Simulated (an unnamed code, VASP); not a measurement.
# Two plane-wave programs on Al2Te2O

```
CELL_PARAMETERS angstrom
2.87207 0.00000 0.00000
-1.43603 2.48728 0.00000
0.00000 0.00000 7.83622
ATOMIC_POSITIONS crystal
Al 0.33333 0.66667 0.43714
Al 0.66667 0.33333 0.56286
Te 0.33333 0.66667 0.78922
Te 0.66667 0.33333 0.21078
O 0.00000 0.00000 0.50000
```

Alike in both runs: task relaxation of cell and atoms; functional PBE; dispersion D3(BJ); k mesh 6 × 6 × 2; occupations gaussian, width 0.1 eV; no spin polarisation.

```csv
,VASP,unnamed code
version,VASP 6.6.1,unnamed code
potentials or method,"VASP PAW PBE potentials, release 64 (Al, Te, O), cutoff 600 eV","scalar-relativistic, plane waves, PAW"
valence electrons in the cell,24,44
```

|  | VASP | unnamed code | unnamed code less VASP |
| --- | --- | --- | --- |
| gap on the k mesh at the Fermi level, each at its own relaxed structure (eV) | none | none | - |
| relaxed volume (Å³/atom) | 19.72 | 19.88 | +0.167 |
| relaxed cell length with the largest relative difference (Å) | 9.319 | 9.350 | +0.0309 |

A gap of «none» marks a metal or a gap that the smearing closes. VASP's potentials hold 24 valence electrons a cell and the unnamed code's 44, so a difference there can come from the potentials and not from the codes.

The k mesh is coarse, so the values compare programs but aren't converged. Neither program's run includes spin-orbit coupling. Noted on VASP's run: the volume moved by over 15 %.

Run times:

- unnamed code: 25 s of wall time on 1 thread of an Arm Neoverse V2, started by `dft run input.yaml --threads 1 --pin off --max-ram 2048MiB --backend cpu --events-out ev --progress --plain --runs-dir out`.

Each time is that of a single run on a shared host, so it is rough. The unnamed code's time covers its whole relaxation, of 14 steps. The unnamed code was a development build.
